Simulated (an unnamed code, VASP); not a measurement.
## O: VASP beside the unnamed code

INCAR

```
ALGO = Normal
EDIFF = 1E-6
ENCUT = 520
GGA = CA
ISIF = 2
ISMEAR = 0
LASPH = True
LCHARG = False
LREAL = False
LWAVE = False
NBANDS = 13
NELM = 60
PREC = Accurate
SIGMA = 0.15
```

Contents of KPOINTS:

```
k-points
0
Gamma
  22 22 22
```

POSCAR

```
O
1.0
    0.0000000000      1.6897457920      3.4086202753
    1.6788372526      0.0000000000      3.4086202753
    1.6788372526      1.6897457920      0.0000000000
O
2
Direct
    0.0808467867      0.0808467867      0.9191532133
    0.9191532133      0.9191532133      0.0808467867
```

Input for the unnamed code:

```yaml
crystal:
  lattice:
    - [0.0, 1.689745792, 3.4086202753]
    - [1.6788372526, 0.0, 3.4086202753]
    - [1.6788372526, 1.689745792, 0.0]
  atoms:
    - { symbol: O, position: [0.0808467867, 0.0808467867, 0.9191532133] }
    - { symbol: O, position: [0.9191532133, 0.9191532133, 0.0808467867] }
basis:
  ecutwfc: 520.0
kpoints:
  mp_grid: { grid: [22, 22, 22] }
hamiltonian:
  xc: lda
scf:
  occupations: { method: gaussian, width: 0.15 }
output:
  forces: true
  stress: true
  eigenvalues: true
```

Change from the starting cell: volume 9.670 Å^3 an atom, stretch along c over the lengths across it, relative to the relaxed cell 0.8864.

Alike in both runs: task single point; functional LDA; k mesh 22 × 22 × 22; occupations gaussian, width 0.15 eV; no spin polarisation.

```csv
,VASP,unnamed code
version,VASP 6.6.1,unnamed code
potentials or method,"VASP PAW LDA potentials, release 64 (O)","scalar-relativistic, plane waves, PAW"
plane-wave cutoff (eV),520,520
valence electrons in the cell,12,12
```

```csv
,VASP,unnamed code,unnamed code less VASP
gap on the k mesh at the Fermi level (eV),none,none,-
rms of the force components (eV/Å),8.107,5.705,-2.4016
```

LDA's correlation is that of Perdew and Zunger in VASP and of Perdew and Wang (1992) in the unnamed code. Atom by atom the forces differ by 2.402 eV/Å (rms over components). A gap of «none» marks a metal or a gap that the smearing closes.

Noted on VASP's run: the standard files for N, O and F lose accuracy on very short bonds; spin is off for a triplet molecule.

Time and hardware:

- unnamed code: 16 s of wall time on 1 thread of an AMD EPYC 7R43 (Zen 3), started by `dft run input.yaml --threads 1 --pin off --max-ram 2048MiB --backend cpu --events-out ev --progress --plain --runs-dir out`.

Each time is that of a single run on a shared host, so it is rough. A run may also have computed things that aren't shown. The unnamed code was a development build. These times show the scale of the cost.
